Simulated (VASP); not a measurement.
Crystal: HfC5.

```
Hf C
1.0
     0.00000    3.45212    3.45212
     3.45212    0.00000    3.45212
     3.45212    3.45212    0.00000
Hf C
1 5
Direct
  0.00000 0.00000 0.00000
  0.75000 0.75000 0.75000
  0.37589 0.37589 0.87233
  0.37589 0.87233 0.37589
  0.37589 0.37589 0.37589
  0.87233 0.37589 0.37589
```

The cell was generated, and may not be a known phase.

| Property | Result |
| --- | --- |
| Program | VASP 6.6.1 |
| Task | relaxation of cell and atoms |
| Functional | PBE |
| Potentials or basis | VASP PAW PBE potentials, release 64 (Hf_pv, C) |
| Cutoff | 600 eV |
| k mesh | 4 × 4 × 4 |
| Occupations | gaussian, width 0.2 eV |
| Spin | no spin polarisation |

At the start: pressure -35.0 GPa; volume 13.71 Å³/atom.

Question: How do energy, volume and symmetry change on relaxing?

Answer: Over 15 steps the energy falls by 1571.8 meV/atom and the volume is 8.88 Å³/atom (-35.3 %); space group F-43m (No. 216, to 0.1 Å) before and after.

The path:
```tsv
step	energy change (eV)	largest force (eV/Å)	pressure (GPa)	volume (Å³)
1	0.0000	0.4170	-35.00	82.28
2	-5.4500	2.6268	-4.23	51.52
3	-5.4757	2.7266	1.35	50.06
4	-7.3823	4.2207	17.68	46.72
5	-8.0039	1.3196	58.44	43.46
6	-8.1519	2.7738	33.27	45.01
7	-8.2406	1.8470	39.98	44.50
8	-8.6090	1.9772	41.96	45.82
9	-8.6202	1.3208	41.19	45.64
10	-9.1612	0.6325	21.27	48.56
11	-9.4224	0.1099	2.64	52.32
12	-9.4285	0.2243	0.05	52.97
13	-9.4285	0.2510	-0.54	53.13
14	-9.4305	0.0884	-0.36	53.22
15	-9.4307	0.0106	-0.27	53.27
```

Final structure:
```yaml
crystal:
  lattice:
    - [0.00000, 2.98633, 2.98633]
    - [2.98633, 0.00000, 2.98633]
    - [2.98633, 2.98633, 0.00000]
  atoms:
    - { symbol: Hf, position: [0.00000, 0.00000, 0.00000] }
    - { symbol: C, position: [0.75000, 0.75000, 0.75000] }
    - { symbol: C, position: [0.40810, 0.40810, 0.77570] }
    - { symbol: C, position: [0.40810, 0.77570, 0.40810] }
    - { symbol: C, position: [0.40810, 0.40810, 0.40810] }
    - { symbol: C, position: [0.77570, 0.40810, 0.40810] }
```

Caveat: the k points lie up to 0.46 Å⁻¹ apart in the final cell, too coarse for converged energies and pressures of a metal; the volume moved by over 15 % at a fixed basis, so the end points are rough.

The PBE cell relaxation behind this (6 atoms in its input) took 7.2 min on one MPI rank of Intel Xeon (Emerald Rapids). Launch command: `mpirun -np 1 vasp_std > vasp.out`. The host was shared with other jobs.
